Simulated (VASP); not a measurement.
# SrBi2O6 in VASP: a series of runs, part 2 of 2

VASP 6.6.1.

**3. Single point, PBE**

File INCAR:

```
ALGO     = Normal         # electronic algorithm
EDIFF    = 1E-6           # SCF threshold, eV
ENCUT    = 520            # plane-wave cutoff, eV
GGA      = PE             # functional
GGA_COMPAT= False        
ISIF     = 2              # what is computed and relaxed
ISMEAR   = -1             # smearing method
LASPH    = True           # aspherical terms in the spheres
LCHARG   = False          # write CHGCAR
LREAL    = False          # projectors in reciprocal space
LWAVE    = False          # write WAVECAR
NBANDS   = 48             # bands
NELM     = 120            # most SCF steps
PREC     = Accurate       # precision mode
SIGMA    = 0.1            # smearing width, eV
```

File KPOINTS:

```
k-points
0
Gamma
  3 3 3
```

File POSCAR:

```
SrBi2O6
1.0
    5.0076970000      0.1409540000     -0.3983680000
   -0.1834030000      4.9521110000      0.2493120000
    0.9202910000     -0.2231200000      5.9347870000
Sr Bi O
1 2 6
Direct
    0.2158307774      0.3557149152      0.9021690379
    0.7849651588      0.0746868969      0.5012405097
    0.2801677686      0.7181226422      0.3419272303
    0.5719922038      0.0694678864      0.1554019062
    1.0864143749      0.9252274674      0.8495633308
    0.2452687599      0.8320875630      0.6828728328
    0.7414743534      0.4831607040      0.6047741720
    1.0145653322      0.4714815262      0.2937607297
    0.7034033873      0.5218814593      0.9947088396
```

Potentials or basis: VASP PAW PBE potentials, release 64 (Sr_sv, Bi_d, O).

Launch:

```console
cat potpaw_PBE.64/Sr_sv/POTCAR potpaw_PBE.64/Bi_d/POTCAR potpaw_PBE.64/O/POTCAR > POTCAR
mpirun -np 1 vasp_std > vasp.out
```

OUTCAR:

```text
EDIFF = 1E-6
   ENCUT = 520
   GGA = PE
   ISIF = 2
   ISMEAR = -1
   LASPH = True
   LREAL = False
   NELM = 120
   PREC = Accurate

 ion  position               nearest neighbor table
   1  0.216  0.356  0.902-   5 2.26   8 2.56   9 2.67   6 2.70   9 2.73   4 2.82   6 2.92   5 2.93
                             7 3.13   7 3.15   3 3.24   2 3.63   3 3.80   2 3.88   3 4.14   2 4.28
   2  0.785  0.075  0.501-   7 2.13   4 2.41   8 2.54   5 2.77   6 2.90   3 3.17   3 3.28   1 3.63
                             1 3.88   1 4.28
   3  0.280  0.718  0.342-   8 1.84   6 2.12   4 2.47   2 3.17   1 3.24   2 3.28   1 3.80   1 4.14

   4  0.572  0.069  0.155-   2 2.41   3 2.47   1 2.82
   5  0.086  0.925  0.850-   6 1.32   1 2.26   2 2.77   1 2.93
   6  0.245  0.832  0.683-   5 1.32   3 2.12   1 2.70   2 2.90   1 2.92
   7  0.741  0.483  0.605-   2 2.13   1 3.13   1 3.15
   8  0.015  0.471  0.294-   3 1.84   2 2.54   1 2.56
   9  0.703  0.522  0.995-   1 2.67   1 2.73

  LATTYP: Found a triclinic cell.
 ALAT       =     5.0254944371
 B/A-ratio  =     1.6141104665
 C/A-ratio  =     0.9873204686
 COS(alpha) =     0.0028276937
 COS(beta)  =     0.0128221391
 COS(gamma) =     0.6738191801

  Lattice vectors:

 A1 = (   5.0076970000,   0.1409540000,  -0.3983680000)
 A2 = (   5.9279880000,  -0.0821660000,   5.5364190000)
 A3 = (   0.1834030000,  -4.9521110000,  -0.2493120000)

Analysis of symmetry for initial positions (statically):
=====================================================================
 Subroutine PRICEL returns:
 Original cell was already a primitive cell.

 Routine SETGRP: Setting up the symmetry group for a
 triclinic supercell.

 Subroutine GETGRP returns: Found  1 space group operations
 (whereof  1 operations were pure point group operations)
 out of a pool of  2 trial point group operations.

The static configuration has the point symmetry C_1 .

Analysis of symmetry for dynamics (positions and initial velocities):
=====================================================================
 Subroutine PRICEL returns:
 Original cell was already a primitive cell.

 Routine SETGRP: Setting up the symmetry group for a
 triclinic supercell.

 Subroutine GETGRP returns: Found  1 space group operations
 (whereof  1 operations were pure point group operations)
 out of a pool of  2 trial point group operations.

The dynamic configuration has the point symmetry C_1 .

 Subroutine INISYM returns: Found  1 space group operations
 (whereof  1 operations are pure point group operations),
 and found     1 'primitive' translations

----------------------------------------------------------------------------------------

                                     Primitive cell

  volume of cell :     149.4384

  direct lattice vectors                    reciprocal lattice vectors
     5.007697000  0.140954000 -0.398368000     0.197040094  0.008819002 -0.030222909
    -0.183403000  4.952111000  0.249312000    -0.005003053  0.201328678  0.008344818
     0.920291000 -0.223120000  5.934787000     0.013436335 -0.007865564  0.166118800

  length of vectors
     5.025494437  4.961773523  6.009859798     0.199539464  0.201563645  0.166846810
[... 61 lines left out ...]
  0.333333  0.333333  0.333333      2.000000
 -0.333333  0.333333  0.333333      2.000000
  0.000000 -0.333333  0.333333      2.000000
  0.333333 -0.333333  0.333333      2.000000
 -0.333333 -0.333333  0.333333      2.000000
   k-points           NKPTS =     14   k-points in BZ     NKDIM =     14   number of bands    NBANDS=     48
   number of dos      NEDOS =    301   number of ions     NIONS =      9
   total plane-waves  NPLWV =  76800
   dimension x,y,z NGX =    40 NGY =   40 NGZ =   48
   dimension x,y,z NGXF=    80 NGYF=   80 NGZF=   96
   ions per type =               1   2   6
   NGX,Y,Z   is equivalent  to a cutoff of  13.23, 13.40, 13.28 a.u.
   NGXF,Y,Z  is equivalent  to a cutoff of  26.46, 26.80, 26.56 a.u.
 SYSTEM =  unknown system
   PREC   = accura    normal or accurate (medium, high low for compatibility)
   ISTART =      0    job   : 0-new  1-cont  2-samecut
   ICHARG =      2    charge: 1-file 2-atom 10-const
   ISPIN  =      1    spin polarized calculation?
   LNONCOLLINEAR =      F non collinear calculations
   LSORBIT =      F    spin-orbit coupling
   LASPH  =      T    aspherical Exc in radial PAW
   ENCUT  =  520.0 eV  38.22 Ry    6.18 a.u.   9.34  9.23 11.17*2*pi/ulx,y,z
   NELM   =    120;   NELMIN=  2; NELMDL= -5     # of ELM steps
   EDIFF  = 0.1E-05   stopping-criterion for ELM
   LREAL  =      F    real-space projection
   EDIFFG = 0.1E-04   stopping-criterion for IOM
   NSW    =      0    number of steps for IOM
   IBRION =     -1    ionic relax: 0-MD 1-quasi-New 2-CG
   NFREE  =      0    steps in history (QN), initial steepest desc. (CG)
   ISIF   =      2    stress and relaxation
   ISYM   =      2    0-nonsym 1-usesym 2-fastsym
   POTIM  = 0.5000    time-step for ionic-motion
   TEBEG  =    0.0;   TEEND  =   0.0 temperature during run
   PSTRESS=    0.0 pullay stress
   NELECT =      76.0000    total number of electrons
   NUPDOWN=      -1.0000    fix difference up-down
   EMIN   =  10.00;   EMAX   =-10.00  energy-range for DOS
   EFERMI =   0.00;   METHOD = LEGACY
   ISMEAR =    -1;   SIGMA  =   0.10  broadening in eV -4-tet -1-fermi 0-gaus
   EFERMI_NEDOS =   21; number of points for ismear=-14 and -15
   IALGO  =     38    algorithm
   IMIX   =      4    mixing-type and parameters
     AMIX     =   0.40;   BMIX     =  1.00
     AMIX_MAG =   1.60;   BMIX_MAG =  1.00
  volume/ion in A,a.u.               =      16.60       112.05
  Fermi-wavevector in a.u.,A,eV,Ry     =   1.306748  2.469396 23.233192  1.707591
  Thomas-Fermi vector in A             =   2.437530
   LORBIT       =      0    0 simple, 1 ext, 2 COOP (PROOUT), +10 PAW based schemes
   GGA     = PE    functional components
   LHFCALC =     F    Hartree Fock is set to
   AEXX    =    0.0000 exact exchange contribution
   IVDW    =     0    specifies the selected vdW correction
   LEPSILON=     F    determine dielectric tensor
   LRPA    =     F    only Hartree local field effects (RPA)
 non-spin polarized calculation
  energy-cutoff  :      520.00
  volume of cell :      149.44
 maximum number of plane-waves:      4044
 NGX is ok and might be reduce to    40

 number of electron      76.0000004 magnetization

 Free energy of the ion-electron system (eV)
  ---------------------------------------------------
  ext. energy  EPLUGINS =         0.00000000
  ---------------------------------------------------
  free energy    TOTEN  =       -42.14025952 eV

  energy without entropy =      -41.91411898  energy(sigma->0) =      -42.02718925

 E-fermi :   3.9712     XC(G=0):  -9.8401

 val. band max:        3.9553856882   @ k =   0.3333  -0.0000   0.0000
 cond. band min:       4.0375063846   @ k =  -0.0000   0.3333   0.3333
 fundamental gap:      0.0821206964
 Fermi energy:         3.9711761820

 k-point     1 :       0.0000    0.0000    0.0000
  band No.  band energies     occupation
      1     -29.8523      2.00000
      2     -20.5127      2.00000
      3     -19.9005      2.00000
      4     -19.4858      2.00000
      5     -19.4363      2.00000
      6     -19.4063      2.00000
[... 703 lines left out ...]
     47      10.4166      0.00000
     48      11.0936      0.00000

------------------------ aborting loop because EDIFF is reached ----------------------------------------

  FORCE on cell =-STRESS in cart. coord.  units (eV):
  Direction    XX          YY          ZZ          XY          YZ          ZX
  --------------------------------------------------------------------------------------
  -------------------------------------------------------------------------------------
  Total        4.8981077      6.9818435      8.6436690      6.8007243      7.5071406     -2.0449942
  in kB       52.5142044     74.8546126     92.6715845     72.9127757     80.4864939    -21.9250473
  external PRESSURE =      73.3468005 kB  Pullay stress =       0.0000000 kB

 VOLUME and BASIS-vectors are now :
 -----------------------------------------------------------------------------
  energy-cutoff  :      520.00
  volume of cell :      149.44
      direct lattice vectors                 reciprocal lattice vectors
     5.007697000  0.140954000 -0.398368000     0.197040094  0.008819002 -0.030222909
    -0.183403000  4.952111000  0.249312000    -0.005003053  0.201328678  0.008344818
     0.920291000 -0.223120000  5.934787000     0.013436335 -0.007865564  0.166118800

 POSITION                                       TOTAL-FORCE (eV/Angst)
 -----------------------------------------------------------------------------------
      1.84583      1.59067      5.35688         0.357777      1.407742      0.398668
      4.37846      0.36867      2.68067        -1.230108      1.368514     -1.181131
      1.58596      3.51942      2.09669         5.852025      3.584168     -1.623147
      2.99464      0.38996      0.71173         0.070928      0.381323      1.682124
      1.04489      4.40446      5.23822        -2.636599     -0.263796      2.660210
      1.70407      4.00280      4.16245         2.848962     -0.265333     -1.199813
      4.18103      2.36224      3.41428        -1.140671     -0.712151      1.417193
      0.25681      2.27134      1.85515        -3.377939     -4.731859     -1.861700
      4.34214      2.46162      5.75328        -0.744376     -0.768609     -0.292404
 -----------------------------------------------------------------------------------
    total drift:                                0.000163     -0.000448      0.000653

  FREE ENERGIE OF THE ION-ELECTRON SYSTEM (eV)
  ---------------------------------------------------
  free  energy   TOTEN  =       -42.1402595212 eV

  energy  without entropy=      -41.9141189842  energy(sigma->0) =      -42.02718925
```

Wall time 2 min (1 thread of Intel Xeon 8481C, shared host); peak memory 0.31 GiB.

Results:

- Free energy: -42.1403 eV
- Pressure: 7.3 GPa
- Largest force: 7.052 eV/Å
- Band gap on the k mesh: zero (bands 38 and 39 overlap by 0.02 eV)

Forces on the atoms (eV/Å):
```
Sr   0.358  1.408  0.399
Bi  -1.230  1.369 -1.181
Bi   5.852  3.584 -1.623
O    0.071  0.381  1.682
O   -2.637 -0.264  2.660
O    2.849 -0.265 -1.200
O   -1.141 -0.712  1.417
O   -3.378 -4.732 -1.862
O   -0.744 -0.769 -0.292
```

Stress tensor (GPa, compression positive):
```
 5.25  7.29 -2.19
 7.29  7.49  8.05
-2.19  8.05  9.27
```

Caveat: the k points lie up to 0.42 Å⁻¹ apart; spin-orbit coupling is left out, which moves the levels of the heavy elements.

**4. Single point, PBE**

File INCAR:

```
  PREC = Accurate
  ENCUT = 520
  EDIFF = 1E-6
  ISMEAR = -1
  SIGMA = 0.1
  LREAL = F
  LASPH = T
  NELM = 120
  ALGO = Normal
  ISIF = 2
  LWAVE = F
  LCHARG = F
  GGA = PE
  NBANDS = 48
  GGA_COMPAT = F
```

File KPOINTS:

```
Automatic mesh
0
Gamma
  3 3 3
```

File POSCAR:

```
SrBi2O6
1.0
    5.0076970000      0.1409540000     -0.3983680000
   -0.1834030000      4.9521110000      0.2493120000
    0.9202910000     -0.2231200000      5.9347870000
Sr Bi O
1 2 6
Direct
    0.2125119818      0.3771730629      0.9114345978
    0.7893713745      0.0735475773      0.4945850630
    0.2883065775      0.7261221116      0.3365554920
    0.4962444602      0.0549724257      0.2369361576
    1.1268327433      0.9684629218      0.8909486858
    0.1800663842      0.8385859696      0.6610249264
    0.7061038212      0.4044601266      0.6251416275
    1.0334475328      0.3624102721      0.2800038480
    0.6747362577      0.4672882536      0.9933850641
```

Potentials or basis: VASP PAW PBE potentials, release 64 (Sr_sv, Bi_d, O).

Launch:

```console
cat potpaw_PBE.64/Sr_sv/POTCAR potpaw_PBE.64/Bi_d/POTCAR potpaw_PBE.64/O/POTCAR > POTCAR
mpirun -np 1 vasp_std > vasp.out
```

OUTCAR:

```text
PREC = Accurate
   ENCUT = 520
   EDIFF = 1E-6
   ISMEAR = -1
   LREAL = F
   LASPH = T
   NELM = 120
   ISIF = 2
   GGA = PE

 ion  position               nearest neighbor table
   1  0.213  0.377  0.911-   5 2.07   8 2.33   9 2.45   6 2.74   9 2.75   7 2.91   4 2.97   5 2.97
                             6 3.08   3 3.14   7 3.18   2 3.72   3 3.85   2 4.01   3 4.14   2 4.22
   2  0.789  0.074  0.495-   7 1.86   4 2.22   8 2.22   6 2.56   3 3.15   3 3.24   1 3.72   1 4.01
                             1 4.22
   3  0.288  0.726  0.337-   4 1.99   6 2.07   8 2.24   1 3.14   2 3.15   2 3.24   1 3.85   1 4.14

   4  0.496  0.055  0.237-   3 1.99   2 2.22   1 2.97
[... 926 lines left out ...]
  external PRESSURE =     125.1674393 kB  Pullay stress =       0.0000000 kB

 VOLUME and BASIS-vectors are now :
 -----------------------------------------------------------------------------
  energy-cutoff  :      520.00
  volume of cell :      149.44
      direct lattice vectors                 reciprocal lattice vectors
     5.007697000  0.140954000 -0.398368000     0.197040094  0.008819002 -0.030222909
    -0.183403000  4.952111000  0.249312000    -0.005003053  0.201328678  0.008344818
     0.920291000 -0.223120000  5.934787000     0.013436335 -0.007865564  0.166118800

 POSITION                                       TOTAL-FORCE (eV/Angst)
 -----------------------------------------------------------------------------------
      1.83381      1.69440      5.41855         0.046524      3.243884     -0.924007
      4.39461      0.36513      2.63913         0.557041     -2.699796     -2.665086
      1.62031      3.56138      2.06356         0.547739     -2.385368     -1.326492
      2.69301      0.28931      1.22218         0.966440      1.821137     -0.529110
      1.27745      4.61502      5.47851        -0.533124     -4.252015     -1.161855
      1.35625      4.03066      4.06038         0.682173      0.327563      2.558525
      4.03709      1.96298      3.52963        -1.836322      4.629902      3.392451
      0.35871      1.73694      1.73879        -0.484954     -0.715354      0.736843
      4.20738      2.18753      5.74324         0.054483      0.030048     -0.081269
 -----------------------------------------------------------------------------------
    total drift:                               -0.000678      0.000428     -0.000162

  FREE ENERGIE OF THE ION-ELECTRON SYSTEM (eV)
  ---------------------------------------------------
  free  energy   TOTEN  =       -42.6992399777 eV

  energy  without entropy=      -42.4801487425  energy(sigma->0) =      -42.58969436
```

stdout:

```text
POSCAR found type information on POSCAR SrBiO
 POSCAR found :  3 types and       9 ions
 scaLAPACK will be used
 LDA part: xc-table for (Slater+PW92), standard interpolation
 POSCAR, INCAR and KPOINTS ok, starting setup
 FFT: planning ... GRIDC
 FFT: planning ... GRID_SOFT
 FFT: planning ... GRID
 WAVECAR not read
 entering main loop
```

Wall time 1.8 min (1 thread of Intel Xeon 8481C, shared host); peak memory 0.31 GiB.

Results:

```
Free energy            : -42.6992 eV
Pressure               : 12.5 GPa
Largest force          : 6.026 eV/Å
Band gap on the k mesh : zero (filled and empty bands overlap)
```

Forces in eV/Å, atoms in the order of the input:
```
Sr   0.047  3.244 -0.924
Bi   0.557 -2.700 -2.665
Bi   0.548 -2.385 -1.326
O    0.966  1.821 -0.529
O   -0.533 -4.252 -1.162
O    0.682  0.328  2.559
O   -1.836  4.630  3.392
O   -0.485 -0.715  0.737
O    0.054  0.030 -0.081
```

Caveat: the k points lie up to 0.42 Å⁻¹ apart; spin-orbit coupling is left out, which moves the levels of the heavy elements.

**5. Summary**

```csv
cell,gap on the mesh (eV),pressure (GPa),largest force (eV/Å)
"as given, atomic positions A",none,-5.0,1.95
"as given, atomic positions B",none,7.3,7.05
"as given, atomic positions C",none,12.5,6.03
```

Alike in all rows: task single point; level PBE; potentials or basis VASP PAW PBE potentials, release 64 (Sr_sv, Bi_d, O); no spin polarisation; k mesh 3 × 3 × 3; cutoff (eV) 520; smearing fermi-dirac 0.1 eV.

Caveats: all runs use coarse meshes; spin-orbit coupling is left out, which moves the levels of the heavy elements.

Total energies depend on the potentials used, so only differences within one code and one set of settings carry meaning.

The gap in the log of VASP goes by the Fermi energy; the results here count the filled bands.